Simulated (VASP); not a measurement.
LiBiSe2:

```xyz
4
Lattice="2.0698 1.1950 6.6218 -2.0698 1.1950 6.6218 0.0000 -2.3901 6.6218" Properties=species:S:1:pos:R:3 pbc="T T T"
Li    2.0698    1.1950    6.6218
Bi    0.0000    0.0000    9.9326
Se    0.0000    0.0000    5.0667
Se    0.0000    0.0000   14.7986
```

| Quantity | Value |
| --- | --- |
| Program | VASP 6.6.1 |
| Task | relaxation of cell and atoms |
| Functional | PBEsol |
| Potentials or basis | VASP PAW PBE potentials, release 64 (Li_sv, Bi_d, Se) |
| Cutoff | 600 eV |
| k mesh | 6 × 6 × 6 |
| Occupations | fermi-dirac, width 0.02 eV |
| Spin | no spin polarisation |

At the start: pressure -2.2 GPa; volume 24.57 Å³/atom.

**Question.** Where does the relaxation end?

**Answer.** Over 8 steps the energy falls by 7.7 meV/atom and the volume is 23.40 Å³/atom (-4.8 %); space group R-3m (No. 166, to 0.1 Å) before and after.

The path:
```tsv
step	energy change (eV)	largest force (eV/Å)	pressure (GPa)	volume (Å³)
1	0.0000	0.1380	-2.21	98.27
2	-0.0251	0.1912	0.62	93.54
3	-0.0273	0.1155	-0.05	94.55
4	-0.0284	0.0917	-0.04	94.36
5	-0.0302	0.0201	0.00	93.79
6	-0.0303	0.0016	0.01	93.65
7	-0.0305	0.0003	0.00	93.63
8	-0.0306	0.0022	-0.02	93.60
```

Final structure:
```
Li Bi Se
1.0
     2.04078    1.17824    6.48797
    -2.04078    1.17824    6.48797
     0.00000   -2.35649    6.48797
Li Bi Se
1 1 2
Direct
  0.00000 0.00000 0.00000
  0.50000 0.50000 0.50000
  0.25621 0.25621 0.25621
  0.74379 0.74379 0.74379
```

Caveat: the cutoff is under 1.25 times the usual one of these potentials, so pressure, stress and relaxed cells hold a basis-set (Pulay) error; the PAW data sets were made with another functional, which shifts forces and pressure a little.

Timing: the PBEsol cell relaxation behind this (4 atoms in its input) needed 14 min (wall time) on one MPI rank of Intel Xeon Platinum 8488C (Sapphire Rapids). The command was `mpirun -np 1 vasp_std > vasp.out`. The host was shared, so the time is rough.
